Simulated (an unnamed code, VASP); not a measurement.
Two plane-wave programs on BiB3

Contents of INCAR:

```
PREC     = Accurate       # precision mode
ENCUT    = 600            # plane-wave cutoff, eV
EDIFF    = 1E-7           # SCF threshold, eV
ISMEAR   = 0              # smearing method
SIGMA    = 0.1            # smearing width, eV
LREAL    = False          # projectors in reciprocal space
LASPH    = True           # aspherical terms in the spheres
NELM     = 100            # most SCF steps
ALGO     = Normal         # electronic algorithm
ISIF     = 3              # what is computed and relaxed
LWAVE    = False          # write WAVECAR
LCHARG   = False          # write CHGCAR
GGA      = PE             # functional
IBRION   = 2              # ionic algorithm
NSW      = 90             # ionic steps
EDIFFG   = -0.04          # ionic threshold
```

Contents of KPOINTS:

```
Automatic mesh
0
Gamma
  6 6 6
```

Contents of POSCAR:

```
BiB3
1.0
    3.6605280918      0.0000000000      0.0000000000
    0.0000000000      3.6605280918      0.0000000000
    0.0000000000      0.0000000000      3.6605280918
B Bi
3 1
Direct
    0.0000000000      0.5000000000      0.5000000000
    0.5000000000      0.0000000000      0.5000000000
    0.5000000000      0.5000000000      0.0000000000
    0.0000000000      0.0000000000      0.0000000000
```

Input for the unnamed code:

```yaml
crystal:
  lattice:
    - [3.6605280918, 0.0, 0.0]
    - [0.0, 3.6605280918, 0.0]
    - [0.0, 0.0, 3.6605280918]
  atoms:
    - { symbol: B, position: [0.0, 0.5, 0.5] }
    - { symbol: B, position: [0.5, 0.0, 0.5] }
    - { symbol: B, position: [0.5, 0.5, 0.0] }
    - { symbol: Bi, position: [0.0, 0.0, 0.0] }
basis:
  ecutwfc: 420
kpoints:
  mp_grid: { grid: [6, 6, 6] }
hamiltonian:
  xc: pbe
scf:
  occupations: { method: gaussian, width: 0.1 }
  lower_state_search: "off"
output:
  forces: true
  stress: true
  eigenvalues: true
relax:
  adjacent_minimum: "off"
  f_tol: 0.04
  max_steps: 70
  cell: { stress_tol: 0.4 }
```

Alike in both runs: task relaxation of cell and atoms; functional PBE; k mesh 6 × 6 × 6; occupations gaussian, width 0.1 eV; no spin polarisation.

```csv
,VASP,unnamed code
version,VASP 6.6.1,unnamed code
potentials or method,"VASP PAW PBE potentials, release 64 (B, Bi_d), cutoff 600 eV","scalar-relativistic, plane waves, PAW"
valence electrons in the cell,24,24
```

|  | VASP | unnamed code | unnamed code less VASP |
| --- | --- | --- | --- |
| gap on the k mesh at the Fermi level, each at its own relaxed structure (eV) | none | none | - |
| relaxed volume (Å³/atom) | 14.11 | 14.14 | +0.037 |
| relaxed cell length with the largest relative difference (Å) | 3.836 | 3.839 | +0.0034 |

A gap of «none» marks a metal or a gap that the smearing closes.

Spin-orbit coupling is off throughout. Noted on VASP's run: the volume moved by over 15 %.

Cost of the runs:

|  | unnamed code | VASP |
| --- | --- | --- |
| wall time | 4.3 s | not given |
| run on | 1 thread | 1 core |
| processor | Arm Neoverse V1 | Intel Xeon Platinum 8259CL (Skylake/Cascade Lake) |
| launch command | `dft run input.yaml --threads 1 --pin off --max-ram 2560MiB --backend cpu --events-out ev --progress --plain --runs-dir out` | `mpirun -np 1 vasp_std > vasp.out` |

Each run was timed once on a shared host, so it is rough. The unnamed code's time covers its whole relaxation, of 3 steps. The unnamed code was a development build.
